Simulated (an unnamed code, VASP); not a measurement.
# Zr8N9 in VASP and in the unnamed code

```
CELL_PARAMETERS angstrom
0.00000 4.58853 4.58853
4.58853 0.00000 4.58853
4.58853 4.58853 0.00000
ATOMIC_POSITIONS crystal
Zr 0.25007 0.24913 0.25011
Zr 0.25005 0.24912 0.75159
Zr 0.25007 0.75057 0.25011
Zr 0.25432 0.74818 0.74919
Zr 0.75155 0.24913 0.25009
Zr 0.74923 0.25316 0.74928
Zr 0.74915 0.74818 0.25437
Zr 0.74923 0.74820 0.74927
N 0.00146 0.00022 0.00151
N 0.00149 0.00033 0.49771
N 0.00145 0.49669 0.00150
N 0.95472 0.51464 0.51586
N 0.49767 0.00033 0.00153
N 0.51567 0.95395 0.51572
N 0.51582 0.51464 0.95476
N 0.51569 0.51452 0.51574
N 0.37538 0.37456 0.37541
```

Alike in both runs: functional PBEsol; k mesh 3 × 3 × 3; occupations gaussian, width 0.05 eV; no spin polarisation.

The unnamed code relaxed the structure, and its values are those at the end. VASP's run is a single point on that final structure, the one shown.

|  | VASP | unnamed code |
| --- | --- | --- |
| version | VASP 6.6.1 | unnamed code |
| potentials or method | VASP PAW PBE potentials, release 64 (Zr_sv, N) | scalar-relativistic, plane waves, PAW |
| plane-wave cutoff (eV) | 520 | 420 |
| valence electrons in the cell | 141 | 141 |

|  | VASP | unnamed code | unnamed code less VASP |
| --- | --- | --- | --- |
| rms of the force components (eV/Å) | 0.024 | 0.013 | -0.0111 |

VASP's potentials were made for PBE, not for PBEsol, and the unnamed code warns of the same on its side.

The k mesh is coarse, so the values compare programs but aren't converged.

How long it took:

|  | VASP | unnamed code |
| --- | --- | --- |
| wall time | not given | 21 s |
| run on | 1 core | 4 threads |
| processor | Intel Xeon 8259CL | Intel Xeon Platinum 8259CL (Skylake/Cascade Lake) |
| launch command | `mpirun -np 1 vasp_std > vasp.out` | `dft run input.yaml --threads 4 --pin off --max-ram 10240MiB --backend cpu --events-out ev --progress --plain --runs-dir out` |

Each time is that of a single run on a host shared with other jobs, which can slow it. The unnamed code's time covers its whole relaxation, of 5 steps. The unnamed code was a development build. These times show the scale of the cost.
